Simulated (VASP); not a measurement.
# InP in VASP: single point with PBE+D3(BJ)

Aim: the single point of InP with PBE+D3(BJ).

Everything below comes from runs of VASP 6.6.1. Logs are shortened: lines on timing, memory, paths and dates and some standing lists are left out, and cuts for length are marked.

## 1. The cell of the first run

The cell holds a slab with vacuum, 32 atoms: a = 8.335 Å, b = 11.787 Å, c = 22.251 Å, α = 90.00°, β = 90.00°, γ = 90.00°.

## 2. Single point, PBE+D3(BJ)

Input file INCAR:

```
SYSTEM = InP
ALGO = Normal
DIPOL = 0.5 0.5 0.500
EDIFF = 1E-6
ENCUT = 520
GGA = PE
IDIPOL = 3
ISIF = 2
ISMEAR = 0
IVDW = 12
LASPH = .TRUE.
LCHARG = .TRUE.
LDIPOL = .TRUE.
LELF = .TRUE.
LREAL = Auto
LVACPOTAV = .TRUE.
LVHAR = .TRUE.
LWAVE = .FALSE.
NBANDS = 166
NCORE = 2
NELM = 80
PREC = Accurate
SIGMA = 0.05
```

Input file KPOINTS:

```
k-points
0
G
  2 2 1
  0 0 0
```

Input file POSCAR:

```
InP
1.0
    8.3347933405      0.0000000000      0.0000000000
    0.0000000000     11.7871777817      0.0000000000
    0.0000000000      0.0000000000     22.2510950054
In P
16 16
Direct
    0.2500000000      0.7500000000      0.3595328678
    0.2500000000      0.2500000000      0.3595328678
    0.7500000000      0.7500000000      0.3595328678
    0.7500000000      0.2500000000      0.3595328678
    0.5000000000      0.5000000000      0.4531776226
    0.5000000000      0.0000000000      0.4531776226
    0.0000000000      0.5000000000      0.4531776226
    0.0000000000      0.0000000000      0.4531776226
    0.7500000000      0.2517728203      0.5515295156
    0.7500000000      0.7517728203      0.5515295156
    0.2500000000      0.2517728203      0.5515295156
    0.2500000000      0.7517728203      0.5515295156
    0.0000000000     -0.0305852430      0.6234137985
    0.0000000000      0.4694147570      0.6234137985
    0.5000000000     -0.0305852430      0.6234137985
    0.5000000000      0.4694147570      0.6234137985
    0.5000000000      0.1250000000      0.3595328678
    0.5000000000      0.6250000000      0.3595328678
    0.0000000000      0.1250000000      0.3595328678
    0.0000000000      0.6250000000      0.3595328678
    0.7500000000      0.8750000000      0.4531776226
    0.7500000000      0.3750000000      0.4531776226
    0.2500000000      0.8750000000      0.4531776226
    0.2500000000      0.3750000000      0.4531776226
    0.0000000000      0.6275130395      0.5474917613
    0.0000000000      0.1275130395      0.5474917613
    0.5000000000      0.6275130395      0.5474917613
    0.5000000000      0.1275130395      0.5474917613
    0.2500000000      0.3611076774      0.6515972700
    0.2500000000      0.8611076774      0.6515972700
    0.7500000000      0.3611076774      0.6515972700
    0.7500000000      0.8611076774      0.6515972700
```

Potentials or basis: VASP PAW PBE potentials, release 64 (In_d, P).

Started as:

```sh
cat potpaw_PBE.64/In_d/POTCAR potpaw_PBE.64/P/POTCAR > POTCAR
mpirun -np 8 vasp_std > vasp.out
```

OUTCAR:

```text
SYSTEM = InP
   EDIFF = 1E-6
   ENCUT = 520
   GGA = PE
   ISIF = 2
   ISMEAR = 0
   IVDW = 12
   LASPH = .TRUE.
   LREAL = Auto
   NELM = 80
   PREC = Accurate
 IVDW          = 12

 ion  position               nearest neighbor table
   1  0.250  0.750  0.360-  18 2.55  20 2.55  23 2.55
   2  0.250  0.250  0.360-  17 2.55  19 2.55  24 2.55
   3  0.750  0.750  0.360-  18 2.55  20 2.55  21 2.55
   4  0.750  0.250  0.360-  17 2.55  19 2.55  22 2.55
   5  0.500  0.500  0.453-  22 2.55  24 2.55  18 2.55  27 2.58  16 3.81
   6  0.500  0.000  0.453-  21 2.55  23 2.55  17 2.55  28 2.58  15 3.81
   7  0.000  0.500  0.453-  22 2.55  24 2.55  20 2.55  25 2.58  14 3.81
   8  0.000  0.000  0.453-  21 2.55  23 2.55  19 2.55  26 2.58  13 3.81
   9  0.750  0.252  0.552-  26 2.55  28 2.55  31 2.57  22 2.63  14 3.67  16 3.67
  10  0.750  0.752  0.552-  25 2.55  27 2.55  32 2.57  21 2.63  13 3.67  15 3.67
  11  0.250  0.252  0.552-  26 2.55  28 2.55  29 2.57  24 2.63  14 3.67  16 3.67
  12  0.250  0.752  0.552-  25 2.55  27 2.55  30 2.57  23 2.63  13 3.67  15 3.67
  13  0.000  0.969  0.623-  26 2.52  30 2.52  32 2.52  12 3.67  10 3.67   8 3.81
  14  0.000  0.469  0.623-  25 2.52  29 2.52  31 2.52  11 3.67   9 3.67   7 3.81
  15  0.500  0.969  0.623-  28 2.52  30 2.52  32 2.52  12 3.67  10 3.67   6 3.81
  16  0.500  0.469  0.623-  27 2.52  29 2.52  31 2.52  11 3.67   9 3.67   5 3.81
  17  0.500  0.125  0.360-   2 2.55   4 2.55   6 2.55
[... 23 lines left out ...]
 A1 = (   8.3347933405,   0.0000000000,   0.0000000000)
 A2 = (   0.0000000000,  11.7871777817,   0.0000000000)
 A3 = (   0.0000000000,   0.0000000000,  22.2510950054)

Analysis of symmetry for initial positions (statically):
=====================================================================
 Subroutine PRICEL returns following result:

  LATTYP: Found a simple orthorhombic cell.
 ALAT       =     4.1673966702
 B/A-ratio  =     1.4142135624
 C/A-ratio  =     5.3393273466

  Lattice vectors:

 A1 = (   4.1673966702,   0.0000000000,   0.0000000000)
 A2 = (   0.0000000000,   5.8935888909,   0.0000000000)
 A3 = (   0.0000000000,   0.0000000000,  22.2510950054)

   4 primitive cells build up your supercell.

 Routine SETGRP: Setting up the symmetry group for a
 simple orthorhombic supercell.

 Subroutine GETGRP returns: Found  2 space group operations
 (whereof  2 operations were pure point group operations)
 out of a pool of  8 trial point group operations.

The static configuration has the point symmetry C_1h.

Analysis of symmetry for dynamics (positions and initial velocities):
=====================================================================
 Subroutine PRICEL returns following result:

[... 124 lines left out ...]
   EMIN   =  10.00;   EMAX   =-10.00  energy-range for DOS
   EFERMI =   0.00;   METHOD = LEGACY
   ISMEAR =     0;   SIGMA  =   0.05  broadening in eV -4-tet -1-fermi 0-gaus
   EFERMI_NEDOS =   21; number of points for ismear=-14 and -15
   IALGO  =     38    algorithm
   IMIX   =      4    mixing-type and parameters
     AMIX     =   0.40;   BMIX     =  1.00
     AMIX_MAG =   1.60;   BMIX_MAG =  1.00
  volume/ion in A,a.u.               =      68.31       461.00
  Fermi-wavevector in a.u.,A,eV,Ry     =   0.833017  1.574173  9.441309  0.693917
  Thomas-Fermi vector in A             =   1.946170
   LORBIT       =      0    0 simple, 1 ext, 2 COOP (PROOUT), +10 PAW based schemes
   GGA     = PE    functional components
   LHFCALC =     F    Hartree Fock is set to
   AEXX    =    0.0000 exact exchange contribution
   IVDW    =    12    specifies the selected vdW correction
   LEPSILON=     F    determine dielectric tensor
   LRPA    =     F    only Hartree local field effects (RPA)
 non-spin polarized calculation
 Gauss-broadening in eV      SIGMA  =   0.05
  energy-cutoff  :      520.00
  volume of cell :     2186.03
 maximum number of plane-waves:     58972
 NGX is ok and might be reduce to    64

 number of electron     287.9999979 magnetization

 dipolmoment           0.000000      0.000000      0.145597 electrons x Angstroem

 Free energy of the ion-electron system (eV)
  ---------------------------------------------------
  ext. energy  EPLUGINS =         0.00000000
  ---------------------------------------------------
  free energy    TOTEN  =      -124.68605686 eV

  energy without entropy =     -124.68605686  energy(sigma->0) =     -124.68605686

 E-fermi :  -0.9517     XC(G=0):  -4.1044

 val. band max:       -1.2221872721   @ k =   0.0000   0.0000   0.0000
 cond. band min:      -0.4899208548   @ k =   0.0000   0.0000   0.0000
 fundamental gap:      0.7322664173
 Fermi energy:        -0.9516811215

 k-point     1 :       0.0000    0.0000    0.0000
  band No.  band energies     occupation
      1     -15.6134      2.00000
      2     -15.6056      2.00000
      3     -15.5912      2.00000
      4     -15.5713      2.00000
      5     -15.5409      2.00000
      6     -15.5382      2.00000
[... 625 lines left out ...]
    155       1.3755      0.00000
    156       1.3755      0.00000
 [bands above 156 left out]

------------------------ aborting loop because EDIFF is reached ----------------------------------------

 Edisp (eV)   -7.05151

 E8    (eV) :    -3.2479

  FORCE on cell =-STRESS in cart. coord.  units (eV):
  Direction    XX          YY          ZZ          XY          YZ          ZX
  --------------------------------------------------------------------------------------
  -------------------------------------------------------------------------------------
  Total      -3.79518    -7.13266    -0.02557     0.00000     6.01625     0.00000
  in kB      -2.78155    -5.22764    -0.01874     0.00000     4.40941     0.00000
  external pressure =       -2.68 kB  Pullay stress =        0.00 kB

 VOLUME and BASIS-vectors are now :
 -----------------------------------------------------------------------------
  energy-cutoff  :      520.00
  volume of cell :     2186.03
      direct lattice vectors                 reciprocal lattice vectors
     8.334793340  0.000000000  0.000000000     0.119978980  0.000000000  0.000000000
     0.000000000 11.787177782  0.000000000     0.000000000  0.084837950  0.000000000
     0.000000000  0.000000000 22.251095005     0.000000000  0.000000000  0.044941608

 POSITION                                       TOTAL-FORCE (eV/Angst)
 -----------------------------------------------------------------------------------
      2.08370      8.84038      8.00000         0.000000     -0.981628      1.102745
      2.08370      2.94679      8.00000         0.000000     -0.981628      1.102745
      6.25110      8.84038      8.00000        -0.000000     -0.981628      1.102745
      6.25110      2.94679      8.00000        -0.000000     -0.981628      1.102745
      4.16740      5.89359     10.08370         0.000000      0.368950      0.080423
      4.16740      0.00000     10.08370         0.000000      0.368950      0.080423
[... 24 lines left out ...]
      6.25110      4.25644     14.49875        -0.000000      0.009108     -0.002146
      6.25110     10.15003     14.49875        -0.000000      0.009108     -0.002146
 -----------------------------------------------------------------------------------
    total drift:                                0.000000      0.025364      0.077997

  FREE ENERGIE OF THE ION-ELECTRON SYSTEM (eV)
  ---------------------------------------------------
  free  energy   TOTEN  =      -131.7375625270 eV

  energy  without entropy=     -131.7375625270  energy(sigma->0) =     -131.73756253

 vacuum level on the upper side and lower side of the slab         3.835         3.566
```

It took 11 min on 8 MPI ranks of Intel Xeon Platinum 8488C (Sapphire Rapids), shared host; peak memory 0.5 GiB.

What came out:

| Item | Value |
| --- | --- |
| Free energy | -131.7376 eV |
| Largest force | 1.476 eV/Å |
| Band gap on the k mesh | 0.73 eV |
| Dispersion energy per atom | -0.220 eV |

Forces on the atoms (eV/Å):
```
In   0.000 -0.982  1.103
In   0.000 -0.982  1.103
In   0.000 -0.982  1.103
In   0.000 -0.982  1.103
In   0.000  0.369  0.080
In   0.000  0.369  0.080
In   0.000  0.369  0.080
In   0.000  0.369  0.080
In   0.000 -0.005 -0.008
In   0.000 -0.005 -0.008
In   0.000 -0.005 -0.008
In   0.000 -0.005 -0.008
In   0.000 -0.002 -0.011
In   0.000 -0.002 -0.011
In   0.000 -0.002 -0.011
In   0.000 -0.002 -0.011
P    0.000  0.254 -1.136
P    0.000  0.254 -1.136
P    0.000  0.254 -1.136
P    0.000  0.254 -1.136
P    0.000  0.354 -0.030
P    0.000  0.354 -0.030
P    0.000  0.354 -0.030
P    0.000  0.354 -0.030
P    0.000  0.001  0.004
P    0.000  0.001  0.004
P    0.000  0.001  0.004
P    0.000  0.001  0.004
P    0.000  0.009 -0.002
P    0.000  0.009 -0.002
P    0.000  0.009 -0.002
P    0.000  0.009 -0.002
```

Levels at points of the mesh, in eV from the valence-band top:
| k point | band 141 | band 142 | band 143 | band 144 | band 145 | band 146 | band 147 | band 148 |
| --- | --- | --- | --- | --- | --- | --- | --- | --- |
| (0.00, 0.00, 0.00) | -0.19 | -0.18 | -0.17 | 0.00 | 0.73 | 0.84 | 0.90 | 1.00 |
| (0.50, 0.00, 0.00) | -0.17 | -0.17 | -0.05 | -0.05 | 1.09 | 1.09 | 1.10 | 1.10 |
| (0.00, 0.50, 0.00) | -0.16 | -0.16 | -0.08 | -0.08 | 0.95 | 0.95 | 1.02 | 1.02 |
| (0.50, 0.50, 0.00) | -0.11 | -0.11 | -0.11 | -0.11 | 1.01 | 1.01 | 1.01 | 1.01 |

Caveat: semilocal functionals underestimate gaps, and a narrow one can read as zero; spin-orbit coupling is left out, which moves the levels of the heavy elements.
